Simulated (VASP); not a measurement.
A run of VASP 6.6.1:

INCAR

```
SYSTEM = MgO
ALGO = Normal
DIPOL = 0.5 0.5 0.500
EDIFF = 1E-6
ENCUT = 520
GGA_COMPAT = .FALSE.
IDIPOL = 3
ISIF = 2
ISMEAR = 0
LASPH = .TRUE.
LCHARG = .TRUE.
LDIPOL = .TRUE.
LELF = .TRUE.
LREAL = .FALSE.
LVACPOTAV = .TRUE.
LVHAR = .TRUE.
LWAVE = .FALSE.
NBANDS = 11
NELM = 120
NELMDL = -8
PREC = Accurate
SIGMA = 0.02
```

KPOINTS

```
k-points
0
G
  9 9 1
  0 0 0
```

The input POSCAR:

```
MgO
1.0
    3.2500000000      0.0000000000      0.0000000000
   -1.6250000000      2.8145825623      0.0000000000
    0.0000000000      0.0000000000     28.0000000000
Mg O
1 1
Direct
    0.3333333333      0.6666666667      0.5025535714
    0.6666666667      0.3333333333      0.4974464286
```

Potentials or basis: VASP PAW LDA potentials, release 64 (Mg, O).

The run is started by

```bash
$ cat potpaw_LDA.64/Mg/POTCAR potpaw_LDA.64/O/POTCAR > POTCAR
$ mpirun -np 1 vasp_std > vasp.out
```

Hardware: 1 thread of Intel(R) Xeon(R) Platinum 8559C (Emerald Rapids) (shared host).

Problem. Estimate the wall time of this run.

Solution. It took 41 s on 1 thread of Intel(R) Xeon(R) Platinum 8559C (Emerald Rapids), on a shared host, peak memory 0.26 GiB. Counts: scf iterations 24, k points 12.
